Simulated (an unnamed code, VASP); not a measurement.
Pd in VASP and in the unnamed code

INCAR

```
ALGO     = Normal         # electronic algorithm
EDIFF    = 1E-6           # SCF threshold, eV
ENCUT    = 500            # plane-wave cutoff, eV
GGA      = PE             # functional
GGA_COMPAT= F            
ISIF     = 2              # what is computed and relaxed
ISMEAR   = 0              # smearing method
LASPH    = T              # aspherical terms in the spheres
LCHARG   = F              # write CHGCAR
LREAL    = F              # projectors in reciprocal space
LWAVE    = F              # write WAVECAR
NBANDS   = 11             # bands
NELM     = 120            # most SCF steps
PREC     = Accurate       # precision mode
SIGMA    = 0.1            # smearing width, eV
```

KPOINTS

```
k-points
0
Gamma
  8 8 8
```

The input POSCAR:

```
Pd
1.0
    0.0000000000      1.9848236583      1.9848236583
    1.9848236583      0.0000000000      1.9848236583
    1.9848236583      1.9848236583      0.0000000000
Pd
1
Direct
    0.0000000000      0.0000000000      0.0000000000
```

Input for the unnamed code:

```yaml
crystal:
  lattice:
    - [0.0, 1.9848236583, 1.9848236583]
    - [1.9848236583, 0.0, 1.9848236583]
    - [1.9848236583, 1.9848236583, 0.0]
  atoms:
    - { symbol: Pd, position: [0.0, 0.0, 0.0] }
basis:
  ecutwfc: 420
kpoints:
  mp_grid: { grid: [8, 8, 8] }
hamiltonian:
  xc: pbe
scf:
  occupations: { method: gaussian, width: 0.1 }
output:
  forces: true
  stress: true
  eigenvalues: true
```

Alike in both runs: task single point; functional PBE; k mesh 8 × 8 × 8; occupations gaussian, width 0.1 eV; no spin polarisation.

|  | VASP | unnamed code |
| --- | --- | --- |
| version | VASP 6.6.1 | unnamed code |
| potentials or method | VASP PAW PBE potentials, release 64 (Pd) | scalar-relativistic, plane waves, PAW |
| plane-wave cutoff (eV) | 500 | 420 |
| valence electrons in the cell | 10 | 18 |

The unnamed code gave:

- gap on the k mesh at the Fermi level (eV): none
- pressure (GPa): -2.6

Task: Estimate VASP's values.

Result: gap on the k mesh at the Fermi level (eV): none; pressure (GPa): -2.8.

A gap of «none» marks a metal or a gap that the smearing closes. With one functional, cell and mesh, what is left measures potentials, basis and numerics. VASP's potentials hold 10 valence electrons a cell and the unnamed code's 18, so a difference there can come from the potentials and not from the codes.

Time and hardware:

|  | VASP | unnamed code |
| --- | --- | --- |
| wall time | not given | 1.5 s |
| run on | 1 core | 1 thread |
| processor | Intel Xeon 8259CL | not recorded |
| launch command | `mpirun -np 1 vasp_std > vasp.out` | `dft run input.yaml --threads 1 --pin off --max-ram 1331MiB --backend cpu --events-out ev --progress --plain --runs-dir out` |

Each time is that of a single run on a shared host, so it is rough. A time includes anything else that the run computed. The unnamed code was a development build. These times show the scale of the cost.
